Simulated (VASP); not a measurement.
## RuPt2: single point with PBE

RuPt2:

```xyz
3
Lattice="4.6261 0.0000 0.0000 -2.3130 4.0063 0.0000 0.0000 0.0000 2.6397" Properties=species:S:1:pos:R:3 pbc="T T T"
Ru    0.0000    0.0000    0.0000
Pt    0.0000    2.6709    0.0000
Pt    2.3130    1.3354    0.0000
```

The cell was generated, and may not be a known phase.

```yaml
Program: VASP 6.6.1
Task: single point
Functional: PBE
Potentials_or_basis: VASP PAW PBE potentials, release 64 (Ru_pv, Pt)
Cutoff: 500 eV
k_mesh: 6 × 6 × 6
Occupations: gaussian, width 0.1 eV
Spin: collinear spin, ferromagnetic start
Starting_moments: "[1.0, 0.0, 0.0] μB"
```

* Pressure: -0.1 GPa
* Band gap on the k mesh: zero (filled and empty bands overlap)
* Net moment: 0.00 μB per cell
* Valence electrons inside the program's atomic spheres: Ru 12.47; Pt 9.34

Stress tensor (GPa, compression positive):
```
 0.04  0.00  0.00
 0.00  0.04  0.00
 0.00  0.00 -0.34
```

Levels at points of the mesh, in eV from the Fermi level:
Spin up:
```
           k point  band 14  band 15  band 16  band 17  band 18  band 19  band 20  band 21
(0.00, 0.00, 0.00)    -1.45    -1.45    -0.90    -0.90     0.88     0.88     4.98     6.95
(0.50, 0.00, 0.00)    -0.81    -0.57    -0.09     0.18     0.39     0.40     0.65     1.32
(0.00, 0.00, 0.50)    -1.80    -0.99    -0.99    -0.90     1.27     1.88     4.68     8.45
(0.50, 0.00, 0.50)    -1.62    -0.13     0.64     1.48     2.08     4.27     4.52     4.74
```
Spin down:
```csv
k point,band 14,band 15,band 16,band 17,band 18,band 19,band 20,band 21
"(0.00, 0.00, 0.00)",-1.45,-1.45,-0.90,-0.90,0.88,0.88,4.98,6.95
"(0.50, 0.00, 0.00)",-0.81,-0.57,-0.09,0.18,0.39,0.40,0.65,1.32
"(0.00, 0.00, 0.50)",-1.80,-0.99,-0.99,-0.90,1.27,1.88,4.68,8.45
"(0.50, 0.00, 0.50)",-1.62,-0.13,0.64,1.48,2.08,4.27,4.52,4.74
```

Wall time 100 s on 1 thread of Intel Xeon 8481C (shared host), peak memory 0.22 GiB.

Caveat: the k points lie up to 0.40 Å⁻¹ apart, too coarse for converged energies and pressures of a metal; an empty level that is flat over the whole mesh can mark a ghost state of the potentials, or a narrow d or f band; spin-orbit coupling is left out, which moves the levels of the heavy elements.
